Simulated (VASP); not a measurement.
# MgGa2O2 (Amm2) in VASP: single point with PBE

Aim: the single point of MgGa2O2 with PBE.

Everything below comes from runs of VASP 6.6.1. Logs are shortened: lines on timing, memory, paths and dates and some standing lists are left out, and cuts for length are marked.

## Step 1: The cell of the first run

Symmetry: Amm2, No. 38, orthorhombic system. Conventional cell: a = 5.516 Å, b = 5.587 Å, c = 5.642 Å, α = 90.00°, β = 90.00°, γ = 90.00°. Within 2.9 Å of Mg (site symmetry mm2) lie 2 O at 2.12 Å and 4 Ga at 2.79 to 2.82 Å. Within 3.1 Å of Ga (site symmetry mm2) lie 6 O at 2.16 to 3.00 Å and 2 Ga at 2.76 Å. Ga (site symmetry mm2) has 2 Ga at 2.76 Å and 4 Mg at 2.79 to 2.82 Å and 6 O at 2.90 to 3.51 Å within 3.6 Å. O (site symmetry m) has 1 O at 1.53 Å within 2.0 Å.

The cell was generated, and may not be a known phase.

## Step 2: Single point, PBE

Input file INCAR:

```
  ALGO = Normal
  EDIFF = 1E-6
  ENCUT = 600
  GGA = PE
  GGA_COMPAT = F
  ISIF = 2
  ISMEAR = 0
  LASPH = T
  LCHARG = F
  LREAL = F
  LWAVE = F
  NBANDS = 28
  NELM = 120
  PREC = Accurate
  SIGMA = 0.15
```

Input file KPOINTS:

```
k-points
0
Gamma
  2 3 3
```

Input file POSCAR:

```
MgGa2O2
1.0
    5.5161349306      0.0000000000      0.0000000000
    0.0000000000      2.7935100821      2.8207969174
    0.0000000000     -2.7935100821      2.8207969174
Mg Ga O
1 2 2
Direct
    0.5000000000      0.4533471289      0.4533471289
    0.0000000000      0.9389401099      0.9389401099
    0.5000000000     -0.0470584112     -0.0470584112
    0.1387028639      0.5805519912      0.5805519912
    0.8612971361      0.5805519912      0.5805519912
```

Potentials or basis: VASP PAW PBE potentials, release 64 (Mg, Ga_d, O).

The run is started by

```
$ cat potpaw_PBE.64/Mg/POTCAR potpaw_PBE.64/Ga_d/POTCAR potpaw_PBE.64/O/POTCAR > POTCAR
$ mpirun -np 1 vasp_std > vasp.out
```

OUTCAR:

```text
EDIFF = 1E-6
   ENCUT = 600
   GGA = PE
   ISIF = 2
   ISMEAR = 0
   LASPH = T
   LREAL = F
   NELM = 120
   PREC = Accurate

 ion  position               nearest neighbor table
   1  0.500  0.453  0.453-   4 2.12   5 2.12   3 2.79   3 2.79   3 2.82   3 2.82
   2  0.000  0.939  0.939-   4 2.16   5 2.16   3 2.76   3 2.76
   3  0.500  0.953  0.953-   2 2.76   2 2.76   1 2.79   1 2.79   1 2.82   1 2.82
   4  0.139  0.581  0.581-   5 1.53   1 2.12   2 2.16
   5  0.861  0.581  0.581-   4 1.53   1 2.12   2 2.16

  LATTYP: Found a base centered orthorhombic cell.
 ALAT       =     5.5870201642
 B/A-ratio  =     1.0097679387
 C/A-ratio  =     0.9873125152

  Lattice vectors:

 A1 = (   0.0000000000,   2.7935100821,  -2.8207969174)
 A2 = (   0.0000000000,   2.7935100821,   2.8207969174)
 A3 = (   5.5161349306,   0.0000000000,   0.0000000000)

Analysis of symmetry for initial positions (statically):
=====================================================================
 Subroutine PRICEL returns:
 Original cell was already a primitive cell.

 Routine SETGRP: Setting up the symmetry group for a
 base centered orthorhombic supercell.

 Subroutine GETGRP returns: Found  4 space group operations
 (whereof  4 operations were pure point group operations)
 out of a pool of  8 trial point group operations.

The static configuration has the point symmetry C_2v.

Analysis of symmetry for dynamics (positions and initial velocities):
=====================================================================
 Subroutine PRICEL returns:
 Original cell was already a primitive cell.

 Routine SETGRP: Setting up the symmetry group for a
 base centered orthorhombic supercell.

 Subroutine GETGRP returns: Found  4 space group operations
 (whereof  4 operations were pure point group operations)
 out of a pool of  8 trial point group operations.

The dynamic configuration has the point symmetry C_2v.

 Subroutine INISYM returns: Found  4 space group operations
 (whereof  4 operations are pure point group operations),
 and found     1 'primitive' translations

----------------------------------------------------------------------------------------

[... 78 lines left out ...]
   LASPH  =      T    aspherical Exc in radial PAW
   ENCUT  =  600.0 eV  44.10 Ry    6.64 a.u.  11.02  7.93  7.93*2*pi/ulx,y,z
   NELM   =    120;   NELMIN=  2; NELMDL= -5     # of ELM steps
   EDIFF  = 0.1E-05   stopping-criterion for ELM
   LREAL  =      F    real-space projection
   EDIFFG = 0.1E-04   stopping-criterion for IOM
   NSW    =      0    number of steps for IOM
   IBRION =     -1    ionic relax: 0-MD 1-quasi-New 2-CG
   NFREE  =      0    steps in history (QN), initial steepest desc. (CG)
   ISIF   =      2    stress and relaxation
   ISYM   =      2    0-nonsym 1-usesym 2-fastsym
   POTIM  = 0.5000    time-step for ionic-motion
   TEBEG  =    0.0;   TEEND  =   0.0 temperature during run
   PSTRESS=    0.0 pullay stress
   NELECT =      40.0000    total number of electrons
   NUPDOWN=      -1.0000    fix difference up-down
   EMIN   =  10.00;   EMAX   =-10.00  energy-range for DOS
   EFERMI =   0.00;   METHOD = LEGACY
   ISMEAR =     0;   SIGMA  =   0.15  broadening in eV -4-tet -1-fermi 0-gaus
   EFERMI_NEDOS =   21; number of points for ismear=-14 and -15
   IALGO  =     38    algorithm
   IMIX   =      4    mixing-type and parameters
     AMIX     =   0.40;   BMIX     =  1.00
     AMIX_MAG =   1.60;   BMIX_MAG =  1.00
  volume/ion in A,a.u.               =      17.39       117.33
  Fermi-wavevector in a.u.,A,eV,Ry     =   1.263861  2.388350 21.733180  1.597344
  Thomas-Fermi vector in A             =   2.397196
   LORBIT       =      0    0 simple, 1 ext, 2 COOP (PROOUT), +10 PAW based schemes
   GGA     = PE    functional components
   LHFCALC =     F    Hartree Fock is set to
   AEXX    =    0.0000 exact exchange contribution
   IVDW    =     0    specifies the selected vdW correction
   LEPSILON=     F    determine dielectric tensor
   LRPA    =     F    only Hartree local field effects (RPA)
 non-spin polarized calculation
 Gauss-broadening in eV      SIGMA  =   0.15
  energy-cutoff  :      600.00
  volume of cell :       86.93
 maximum number of plane-waves:      2932
 NGX is ok and might be reduce to    48
   NGX = 23   NGY = 15   NGZ = 15

 number of electron      39.9999979 magnetization

 Free energy of the ion-electron system (eV)
  ---------------------------------------------------
  ext. energy  EPLUGINS =         0.00000000
  ---------------------------------------------------
  free energy    TOTEN  =       -18.37553298 eV

  energy without entropy =      -18.35722784  energy(sigma->0) =      -18.36638041

 E-fermi :   2.9993     XC(G=0):  -9.5365

 val. band max:        2.5487264174   @ k =   0.0000   0.3333   0.3333
 cond. band min:       3.0599622420   @ k =   0.0000   0.3333   0.3333
 fundamental gap:      0.5112358246
 Fermi energy:         2.9993164461

 k-point     1 :       0.0000    0.0000    0.0000
  band No.  band energies     occupation
      1     -18.7896      2.00000
      2     -13.3777      2.00000
      3     -11.9135      2.00000
      4     -11.7608      2.00000
      5     -11.7400      2.00000
      6     -11.7186      2.00000
[... 237 lines left out ...]
     27       8.7625      0.00000
     28      11.4898      0.00000

------------------------ aborting loop because EDIFF is reached ----------------------------------------

  FORCE on cell =-STRESS in cart. coord.  units (eV):
  Direction    XX          YY          ZZ          XY          YZ          ZX
  --------------------------------------------------------------------------------------
  -------------------------------------------------------------------------------------
  Total       -0.1726839      0.2856740      0.0341565      0.0000000      0.0000000      0.0000000
  in kB       -3.1825523      5.2649512      0.6295015      0.0000000      0.0000000      0.0000000
  external PRESSURE =       0.9039668 kB  Pullay stress =       0.0000000 kB

 VOLUME and BASIS-vectors are now :
 -----------------------------------------------------------------------------
  energy-cutoff  :      600.00
  volume of cell :       86.93
      direct lattice vectors                 reciprocal lattice vectors
     5.516134931  0.000000000  0.000000000     0.181286356  0.000000000  0.000000000
     0.000000000  2.793510082  2.820796917     0.000000000  0.178986288  0.177254873
     0.000000000 -2.793510082  2.820796917     0.000000000 -0.178986288  0.177254873

 POSITION                                       TOTAL-FORCE (eV/Angst)
 -----------------------------------------------------------------------------------
      2.75807      0.00000      2.55760         0.000000      0.000000      0.030545
      0.00000      0.00000      5.29712         0.000000      0.000000      0.037078
      2.75807      0.00000      5.37611         0.000000      0.000000     -0.001333
      0.76510      0.00000      3.27524         0.165624      0.000000     -0.033145
      4.75103      0.00000      3.27524        -0.165624      0.000000     -0.033145
 -----------------------------------------------------------------------------------
    total drift:                                0.000000     -0.000002      0.000423

  FREE ENERGIE OF THE ION-ELECTRON SYSTEM (eV)
  ---------------------------------------------------
  free  energy   TOTEN  =       -18.3755329811 eV

  energy  without entropy=      -18.3572278441  energy(sigma->0) =      -18.36638041
```

stdout:

```text
POSCAR found type information on POSCAR MgGaO
 POSCAR found :  3 types and       5 ions
 scaLAPACK will be used
 LDA part: xc-table for (Slater+PW92), standard interpolation
 POSCAR, INCAR and KPOINTS ok, starting setup
 FFT: planning ... GRIDC
 FFT: planning ... GRID_SOFT
 FFT: planning ... GRID
 WAVECAR not read
 entering main loop
```

Wall time 34 s (1 thread of Intel Xeon (Emerald Rapids), shared host); peak memory 0.22 GiB.

What came out:

```
Free energy            : -18.3755 eV
Pressure               : 0.1 GPa
Largest force          : 0.169 eV/Å
Band gap on the k mesh : zero (bands 20 and 21 overlap by 0.94 eV)
```

Forces in eV/Å, atoms in the order of the input:
```
Mg   0.000  0.000  0.031
Ga   0.000  0.000  0.037
Ga   0.000  0.000 -0.001
O    0.166  0.000 -0.033
O   -0.166  0.000 -0.033
```

Stress tensor (GPa, compression positive):
```
-0.32  0.00  0.00
 0.00  0.53  0.00
 0.00  0.00  0.06
```

Caveat: the k points lie up to 0.57 Å⁻¹ apart, too coarse for converged energies and pressures of a metal.

The gap in the log of VASP goes by the Fermi energy; the results here count the filled bands.